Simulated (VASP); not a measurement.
# ZrO2 (P4_2/nmc) in VASP: a series of runs

ZrO2 is run at these levels: r2SCAN, HSE06; tasks: single point.

Program: VASP 6.6.1. These are calculated values, not measurements. Logs are shortened: lines on timing, memory, paths and dates and some standing lists are left out, and cuts for length are marked.

## (1) The cell of the first run

It takes space group P4_2/nmc (No. 137, tetragonal). Conventional cell: a = 3.601 Å, b = 3.601 Å, c = 5.018 Å, α = 90.00°, β = 90.00°, γ = 90.00°. Within 2.8 Å of Zr (site symmetry -4m2) lie 8 O at 2.09 to 2.31 Å. Within 2.8 Å of O (site symmetry 2mm) lie 4 Zr at 2.09 to 2.31 Å and 6 O at 2.51 to 2.58 Å.

## (2) Single point, r2SCAN, non-collinear spin, zero start, spin-orbit coupling (uniaxial z strain -4.0%)

POSCAR reads:

```
ZrO2
1.0
    3.6010285391      0.0000000000      0.0000000000
    0.0000000000      3.6010285391      0.0000000000
    0.0000000000      0.0000000000      5.0180734219
Zr O
2 4
Direct
    0.0000000000      0.0000000000      0.0000000000
    0.5000000000      0.5000000000      0.5000000000
    0.0000000000      0.5000000000      0.2896254083
    0.0000000000      0.5000000000      0.7896254083
    0.5000000000      0.0000000000      0.7103745917
    0.5000000000      0.0000000000      0.2103745917
```

INCAR.step1 reads:

```
SYSTEM = ZrO2
ALGO = Normal
EDIFF = 1E-5
ENCUT = 660
GGA = PE
GGA_COMPAT = .False.
ISMEAR = 0
KPAR = 4
LASPH = .True.
LCHARG = .False.
LMAXMIX = 4
LNONCOLLINEAR = .True.
LREAL = .False.
LSORBIT = .True.
LWAVE = .True.
MAGMOM = 0 0 0 0 0 0 0 0 0 0 0 0 0 0 0 0 0 0
NBANDS = 64
NELM = 200
PREC = Accurate
SIGMA = 0.01
```

INCAR.step2 reads:

```
SYSTEM = ZrO2
ALGO = Normal
EDIFF = 1E-6
ENCUT = 660
GGA_COMPAT = .False.
ISIF = 2
ISMEAR = 0
ISTART = 1
KPAR = 4
LASPH = .True.
LCHARG = .True.
LMAXMIX = 4
LMIXTAU = .True.
LNONCOLLINEAR = .True.
LORBIT = 11
LORBMOM = .True.
LREAL = .False.
LSORBIT = .True.
LVHAR = .True.
LWAVE = .False.
MAGMOM = 0 0 0 0 0 0 0 0 0 0 0 0 0 0 0 0 0 0
METAGGA = R2SCAN
NBANDS = 64
NELM = 200
PREC = Accurate
SIGMA = 0.01
```

KPOINTS reads:

```
k-points
0
Gamma
  8 8 6
  0 0 0
```

Potentials or basis: VASP PAW PBE potentials, release 64 (Zr_sv, O).

Launch:

```console
cat potpaw_PBE.64/Zr_sv/POTCAR potpaw_PBE.64/O/POTCAR > POTCAR
cp INCAR.step1 INCAR
mpirun -np 4 vasp_ncl > vasp.out
cp INCAR.step2 INCAR
mpirun -np 4 vasp_ncl > vasp.out
```

OUTCAR:

```text
SYSTEM = ZrO2
   EDIFF = 1E-6
   ENCUT = 660
   ISIF = 2
   ISMEAR = 0
   ISTART = 1
   LASPH = .True.
   LNONCOLLINEAR = .True.
   LORBIT = 11
   LREAL = .False.
   LSORBIT = .True.
   METAGGA = R2SCAN
   NELM = 200
   PREC = Accurate

 ion  position               nearest neighbor table
   1  0.000  0.000  0.000-   4 2.09   6 2.09   4 2.09   6 2.09   3 2.31   5 2.31   5 2.31   3 2.31
                             2 3.57   2 3.57   2 3.57   2 3.57   2 3.57   2 3.57   2 3.57   2 3.57
   2  0.500  0.500  0.500-   3 2.09   5 2.09   5 2.09   3 2.09   4 2.31   6 2.31   6 2.31   4 2.31
                             1 3.57   1 3.57   1 3.57   1 3.57   1 3.57   1 3.57   1 3.57   1 3.57
   3  0.000  0.500  0.290-   2 2.09   2 2.09   1 2.31   1 2.31
   4  0.000  0.500  0.790-   1 2.09   1 2.09   2 2.31   2 2.31
   5  0.500  0.000  0.710-   2 2.09   2 2.09   1 2.31   1 2.31
   6  0.500  0.000  0.210-   1 2.09   1 2.09   2 2.31   2 2.31

  LATTYP: Found a simple tetragonal cell.
 ALAT       =     3.6010285391
 C/A-ratio  =     1.3935111503

  Lattice vectors:

 A1 = (   3.6010285391,   0.0000000000,   0.0000000000)
 A2 = (   0.0000000000,   3.6010285391,   0.0000000000)
 A3 = (   0.0000000000,   0.0000000000,   5.0180734219)

Analysis of symmetry for initial positions (statically):
=====================================================================
 Subroutine PRICEL returns:
 Original cell was already a primitive cell.

 Routine SETGRP: Setting up the symmetry group for a
 simple tetragonal supercell.

 Subroutine GETGRP returns: Found 16 space group operations
 (whereof  8 operations were pure point group operations)
 out of a pool of 16 trial point group operations.

The static configuration has the point symmetry D_2d.
 The point group associated with its full space group is D_4h.

Analysis of symmetry for dynamics (positions and initial velocities):
=====================================================================
 Subroutine PRICEL returns:
 Original cell was already a primitive cell.

 Routine SETGRP: Setting up the symmetry group for a
 simple tetragonal supercell.

 Subroutine GETGRP returns: Found 16 space group operations
 (whereof  8 operations were pure point group operations)
 out of a pool of 16 trial point group operations.

The dynamic configuration has the point symmetry D_2d.
 The point group associated with its full space group is D_4h.

Analysis of structural, dynamic, and magnetic symmetry:
=====================================================================
 Subroutine PRICEL returns:
 Original cell was already a primitive cell.

 Routine SETGRP: Setting up the symmetry group for a
 simple tetragonal supercell.

 Subroutine GETGRP returns: Found 16 space group operations
 (whereof  8 operations were pure point group operations)
 out of a pool of 16 trial point group operations.

The overall configuration has the point symmetry D_2d.
 The point group associated with its full space group is D_4h.

 Subroutine INISYM returns: Found 16 space group operations
 (whereof  8 operations are pure point group operations),
 and found     1 'primitive' translations

----------------------------------------------------------------------------------------

                                     Primitive cell

  volume of cell :      65.0714

  direct lattice vectors                    reciprocal lattice vectors
     3.601028539  0.000000000  0.000000000     0.277698438  0.000000000  0.000000000
     0.000000000  3.601028539  0.000000000     0.000000000  0.277698438  0.000000000
     0.000000000  0.000000000  5.018073422     0.000000000  0.000000000  0.199279667

  length of vectors
     3.601028539  3.601028539  5.018073422     0.277698438  0.277698438  0.199279667

  position of ions in fractional coordinates (direct lattice)
     0.000000000  0.000000000  0.000000000
     0.500000000  0.500000000  0.500000000
     0.000000000  0.500000000  0.289625408
     0.000000000  0.500000000  0.789625408
     0.500000000  0.000000000  0.710374592
     0.500000000  0.000000000  0.210374592

  ion indices of the primitive-cell ions
   primitive index   ion index
                 1           1
                 2           2
                 3           3
                 4           4
                 5           5
                 6           6

----------------------------------------------------------------------------------------

 KPOINTS: k-points

Automatic generation of k-mesh.
 Grid dimensions read from file:
 generate k-points for:    8    8    6

 Generating k-lattice:

  Cartesian coordinates                     Fractional coordinates (reciprocal lattice)
     0.034712305  0.000000000  0.000000000     0.125000000  0.000000000  0.000000000
[... 103 lines left out ...]

 Free energy of the ion-electron system (eV)
  ---------------------------------------------------
  ext. energy  EPLUGINS =         0.00000000
  ---------------------------------------------------
  free energy    TOTEN  =       -91.90858705 eV

  energy without entropy =      -91.90858705  energy(sigma->0) =      -91.90858705

 E-fermi :   6.7886     XC(G=0): -12.5971

 val. band max:        6.6923552529   @ k =   0.2500   0.1250   0.0000
 cond. band min:      10.9203624834   @ k =   0.0000   0.0000   0.0000
 fundamental gap:      4.2280072305
 Fermi energy:         6.7886126586

 k-point     1 :       0.0000    0.0000    0.0000
  band No.  band energies     occupation
      1     -42.3612      1.00000
      2     -42.3612      1.00000
      3     -42.2901      1.00000
      4     -42.2901      1.00000
      5     -21.0617      1.00000
      6     -21.0617      1.00000
[... 1501 lines left out ...]
     59      13.9443      0.00000
     60      13.9443      0.00000

 [... further k-points ...]

 [bands above 60 left out]

------------------------ aborting loop because EDIFF is reached ----------------------------------------

  FORCE on cell =-STRESS in cart. coord.  units (eV):
  Direction    XX          YY          ZZ          XY          YZ          ZX
  --------------------------------------------------------------------------------------
  -------------------------------------------------------------------------------------
  Total        1.3399190      1.3399190      6.1150121      0.0000000      0.0000000     -0.0000000
  in kB       32.9912673     32.9912673    150.5628278      0.0000000      0.0000000     -0.0000000
  external PRESSURE =      72.1817875 kB  Pullay stress =       0.0000000 kB

 VOLUME and BASIS-vectors are now :
 -----------------------------------------------------------------------------
  energy-cutoff  :      660.00
  volume of cell :       65.07
      direct lattice vectors                 reciprocal lattice vectors
     3.601028539  0.000000000  0.000000000     0.277698438  0.000000000  0.000000000
     0.000000000  3.601028539  0.000000000     0.000000000  0.277698438  0.000000000
     0.000000000  0.000000000  5.018073422     0.000000000  0.000000000  0.199279667

 POSITION                                       TOTAL-FORCE (eV/Angst)
 -----------------------------------------------------------------------------------
      0.00000      0.00000      0.00000        -0.000000      0.000000     -0.000000
      1.80051      1.80051      2.50904         0.000000     -0.000000     -0.000000
      0.00000      1.80051      1.45336         0.000000     -0.000000     -0.016700
      0.00000      1.80051      3.96240         0.000000      0.000000     -0.016700
      1.80051      0.00000      3.56471        -0.000000      0.000000      0.016700
      1.80051      0.00000      1.05568         0.000000      0.000000      0.016700
 -----------------------------------------------------------------------------------
    total drift:                                0.000000      0.000000      0.000000

  FREE ENERGIE OF THE ION-ELECTRON SYSTEM (eV)
  ---------------------------------------------------
  free  energy   TOTEN  =       -91.9085870475 eV

  energy  without entropy=      -91.9085870475  energy(sigma->0) =      -91.90858705

 orbital moment (x)

 # of ion     p       d       tot
 ----------------------------------------
  1         0.000   0.000   0.000
  2         0.000   0.000   0.000
  3         0.000   0.000   0.000
  4         0.000   0.000   0.000
  5         0.000   0.000   0.000
  6        -0.000   0.000  -0.000
 ----------------------------------------
           -0.000   0.000  -0.000

 orbital moment (y)

 # of ion     p       d       tot
 ----------------------------------------
  1         0.000  -0.000  -0.000
  2         0.000  -0.000  -0.000
  3        -0.000   0.000  -0.000
  4         0.000   0.000   0.000
  5        -0.000   0.000  -0.000
  6        -0.000   0.000  -0.000
 ----------------------------------------
           -0.000  -0.000  -0.000

 orbital moment (z)

 # of ion     p       d       tot
 ----------------------------------------
  1         0.000   0.000   0.000
  2         0.000   0.000   0.000
  3         0.000   0.000   0.000
  4         0.000   0.000   0.000
  5         0.000   0.000   0.000
  6         0.000   0.000   0.000
 ----------------------------------------
            0.000   0.000   0.000

 Spin-Orbit-Coupling matrix elements

 Ion:    1  E_soc:     -0.1267812
 l=   1
     0.0000000    -0.0208382    -0.0208101
    -0.0208382     0.0000000    -0.0208382
    -0.0208101    -0.0208382     0.0000000
 l=   2
     0.0000000    -0.0000555     0.0000000    -0.0000555    -0.0002316
    -0.0000555     0.0000000    -0.0001664    -0.0000767    -0.0000760
     0.0000000    -0.0001664     0.0000000    -0.0001664     0.0000000
    -0.0000555    -0.0000767    -0.0001664     0.0000000    -0.0000760
    -0.0002316    -0.0000760     0.0000000    -0.0000760     0.0000000
 l=   3
     0.0000000     0.0000000     0.0000000     0.0000000     0.0000000     0.0000000     0.0000000
     0.0000000     0.0000000     0.0000000     0.0000000     0.0000000     0.0000000     0.0000000
     0.0000000     0.0000000     0.0000000     0.0000000     0.0000000     0.0000000     0.0000000
     0.0000000     0.0000000     0.0000000     0.0000000     0.0000000     0.0000000     0.0000000
[... 89 lines left out ...]
 l=   2
     0.0000000     0.0000000     0.0000000     0.0000000     0.0000000
     0.0000000     0.0000000     0.0000000     0.0000000     0.0000000
     0.0000000     0.0000000     0.0000000     0.0000000     0.0000000
     0.0000000     0.0000000     0.0000000     0.0000000     0.0000000
     0.0000000     0.0000000     0.0000000     0.0000000     0.0000000
 l=   3
     0.0000000     0.0000000     0.0000000     0.0000000     0.0000000     0.0000000     0.0000000
     0.0000000     0.0000000     0.0000000     0.0000000     0.0000000     0.0000000     0.0000000
     0.0000000     0.0000000     0.0000000     0.0000000     0.0000000     0.0000000     0.0000000
     0.0000000     0.0000000     0.0000000     0.0000000     0.0000000     0.0000000     0.0000000
     0.0000000     0.0000000     0.0000000     0.0000000     0.0000000     0.0000000     0.0000000
     0.0000000     0.0000000     0.0000000     0.0000000     0.0000000     0.0000000     0.0000000
     0.0000000     0.0000000     0.0000000     0.0000000     0.0000000     0.0000000     0.0000000

 total charge

# of ion       s       p       d       tot
------------------------------------------
    1        2.171   6.059   1.316   9.546
    2        2.171   6.059   1.316   9.546
    3        1.568   3.585   0.000   5.153
    4        1.568   3.585   0.000   5.153
    5        1.568   3.585   0.000   5.153
    6        1.568   3.585   0.000   5.153
--------------------------------------------------
tot         10.614  26.459   2.632  39.706

 magnetization (x)

# of ion       s       p       d       tot
------------------------------------------
    1        0.000   0.000   0.000   0.000
    2        0.000   0.000   0.000   0.000
    3        0.000   0.000   0.000   0.000
    4        0.000   0.000   0.000   0.000
    5        0.000   0.000   0.000   0.000
    6        0.000   0.000   0.000   0.000
--------------------------------------------------
tot          0.000   0.000   0.000   0.000

 magnetization (y)

# of ion       s       p       d       tot
------------------------------------------
    1        0.000   0.000   0.000   0.000
    2        0.000   0.000   0.000   0.000
    3        0.000   0.000   0.000   0.000
    4        0.000   0.000   0.000   0.000
    5        0.000   0.000   0.000   0.000
    6        0.000   0.000   0.000   0.000
--------------------------------------------------
tot          0.000   0.000   0.000   0.000

 magnetization (z)

# of ion       s       p       d       tot
------------------------------------------
    1        0.000  -0.000   0.000   0.000
    2        0.000   0.000   0.000   0.000
    3        0.000   0.000   0.000   0.000
    4       -0.000   0.000   0.000  -0.000
    5       -0.000   0.000   0.000   0.000
    6        0.000   0.000   0.000   0.000
--------------------------------------------------
tot         -0.000   0.000   0.000   0.000
```

It took 7.7 min on 4 MPI ranks of Intel Xeon 6975P-C (Granite Rapids), shared host; peak memory 0.72 GiB.

Results:

```yaml
Free_energy: -91.9086 eV
Pressure: 7.2 GPa
Largest_force: 0.017 eV/Å
Net_moment: 0.00 μB per cell
Valence_electrons_inside_the_program's_atomic_spheres: Zr 9.55; O 5.15
```

Forces on the atoms (eV/Å):
```
Zr   0.000  0.000  0.000
Zr   0.000  0.000  0.000
O    0.000  0.000 -0.017
O    0.000  0.000 -0.017
O    0.000  0.000  0.017
O    0.000  0.000  0.017
```

Moments on the atoms (μB; x, y, z):
```
Zr  0.00 0.00 0.00
Zr  0.00 0.00 0.00
O   0.00 0.00 0.00
O   0.00 0.00 0.00
O   0.00 0.00 0.00
O   0.00 0.00 0.00
```

Caveat: the cell differs from its parent crystal (uniaxial z strain -4.0%); the stress differs along the axes, from 3 to 15 GPa; the PAW data sets were made with another functional, which shifts forces and pressure a little.

## (3) Single point, HSE06 (uniaxial z strain +4.0%)

POSCAR reads:

```
ZrO2
1.0
    3.6010285391      0.0000000000      0.0000000000
    0.0000000000      3.6010285391      0.0000000000
    0.0000000000      0.0000000000      5.4362462070
Zr O
2 4
Direct
    0.0000000000      0.0000000000      0.0000000000
    0.5000000000      0.5000000000      0.5000000000
    0.0000000000      0.5000000000      0.3149811094
    0.0000000000      0.5000000000      0.8149811094
    0.5000000000      0.0000000000      0.6850188906
    0.5000000000      0.0000000000      0.1850188906
```

INCAR.step1 reads:

```
SYSTEM = ZrO2
ALGO = Normal
EDIFF = 1E-5
ENCUT = 520
GGA = PE
GGA_COMPAT = .False.
ISIF = 2
ISMEAR = 0
KPAR = 4
LASPH = .True.
LREAL = .False.
LWAVE = .True.
NBANDS = 33
NELM = 120
PREC = Accurate
SIGMA = 0.01
```

INCAR.step2 reads:

```
SYSTEM = ZrO2
ALGO = Normal
EDIFF = 1E-6
ENCUT = 520
GGA = PE
GGA_COMPAT = .False.
HFSCREEN = 0.2079
ISIF = 2
ISMEAR = 0
ISTART = 1
KPAR = 4
LASPH = .True.
LCHARG = .True.
LHFCALC = .True.
LREAL = .False.
LVHAR = .True.
LWAVE = .False.
NBANDS = 33
NELM = 120
PREC = Accurate
PRECFOCK = Normal
SIGMA = 0.01
```

KPOINTS reads:

```
k-points
0
Gamma
  4 4 4
  0 0 0
```

Potentials or basis: VASP PAW PBE potentials, release 64 (Zr_sv, O).

Launch:

```console
cat potpaw_PBE.64/Zr_sv/POTCAR potpaw_PBE.64/O/POTCAR > POTCAR
cp INCAR.step1 INCAR
mpirun -np 4 vasp_std > vasp.out
cp INCAR.step2 INCAR
mpirun -np 4 vasp_std > vasp.out
```

OUTCAR:

```text
SYSTEM = ZrO2
   EDIFF = 1E-6
   ENCUT = 520
   GGA = PE
   HFSCREEN = 0.2079
   ISIF = 2
   ISMEAR = 0
   ISTART = 1
   LASPH = .True.
   LHFCALC = .True.
   LREAL = .False.
   NELM = 120
   PREC = Accurate
   PRECFOCK = Normal

 ion  position               nearest neighbor table
   1  0.000  0.000  0.000-   4 2.06   6 2.06   4 2.06   6 2.06   3 2.48   5 2.48   5 2.48   3 2.48
[... 864 lines left out ...]
  -------------------------------------------------------------------------------------
  Total       -1.7191767     -1.7191767     -4.9834364      0.0000000      0.0000000     -0.0000000
  in kB      -39.0731894    -39.0731894   -113.2627897      0.0000000      0.0000000     -0.0000000
  external PRESSURE =     -63.8030562 kB  Pullay stress =       0.0000000 kB

 VOLUME and BASIS-vectors are now :
 -----------------------------------------------------------------------------
  energy-cutoff  :      520.00
  volume of cell :       70.49
      direct lattice vectors                 reciprocal lattice vectors
     3.601028539  0.000000000  0.000000000     0.277698438  0.000000000  0.000000000
     0.000000000  3.601028539  0.000000000     0.000000000  0.277698438  0.000000000
     0.000000000  0.000000000  5.436246207     0.000000000  0.000000000  0.183950462

 POSITION                                       TOTAL-FORCE (eV/Angst)
 -----------------------------------------------------------------------------------
      0.00000      0.00000      0.00000         0.000000     -0.000000     -0.000000
      1.80051      1.80051      2.71812         0.000000      0.000000     -0.000000
      0.00000      1.80051      1.71231         0.000000     -0.000000      0.047803
      0.00000      1.80051      4.43044         0.000000      0.000000      0.047803
      1.80051      0.00000      3.72393         0.000000      0.000000     -0.047803
      1.80051      0.00000      1.00581         0.000000      0.000000     -0.047803
 -----------------------------------------------------------------------------------
    total drift:                                0.000001      0.000000      0.000000

  FREE ENERGIE OF THE ION-ELECTRON SYSTEM (eV)
  ---------------------------------------------------
  free  energy   TOTEN  =       -69.1796672450 eV

  energy  without entropy=      -69.1796672450  energy(sigma->0) =      -69.17966725
```

It took 1.7 h on 4 MPI ranks of AMD EPYC, shared host; peak memory 0.3 GiB.

What came out:

```yaml
Free_energy: -69.1797 eV
Pressure: -6.4 GPa
Largest_force: 0.048 eV/Å
Band_gap_on_the_k_mesh: 5.79 eV (least direct gap 5.84 eV)
```

Forces on the atoms (eV/Å):
```
Zr   0.000  0.000  0.000
Zr   0.000  0.000  0.000
O    0.000  0.000  0.048
O    0.000  0.000  0.048
O    0.000  0.000 -0.048
O    0.000  0.000 -0.048
```

Levels at points of the mesh, in eV from the valence-band top:
```
           k point  band 20  band 21  band 22  band 23  band 24  band 25  band 26  band 27  band 28  band 29
(0.00, 0.00, 0.00)    -1.54    -1.33    -0.43    -0.05    -0.05     5.79     6.23     6.86     7.40     8.01
(0.50, 0.00, 0.00)    -2.06    -1.47    -1.47    -0.30    -0.30     6.13     6.13     7.06     7.06     7.91
(0.50, 0.50, 0.00)    -1.04    -0.95    -0.95    -0.78    -0.78     6.73     6.73     7.42     7.42     7.74
(0.00, 0.00, 0.50)    -2.81    -0.79    -0.79     0.00     0.00     6.28     6.28     6.98     6.98     9.92
(0.50, 0.00, 0.50)    -1.83    -1.47    -1.47    -0.82    -0.82     6.16     6.16     6.59     6.59     7.84
(0.50, 0.50, 0.50)    -1.89    -1.68    -1.68    -0.15    -0.15     6.83     6.83     7.52     7.52     7.78
```

Caveat: the k points lie up to 0.44 Å⁻¹ apart; the cell differs from its parent crystal (uniaxial z strain +4.0%); the PAW data sets were made with another functional, which shifts forces and pressure a little. A k mesh can miss the band edges.

[end of part 1 of 2]
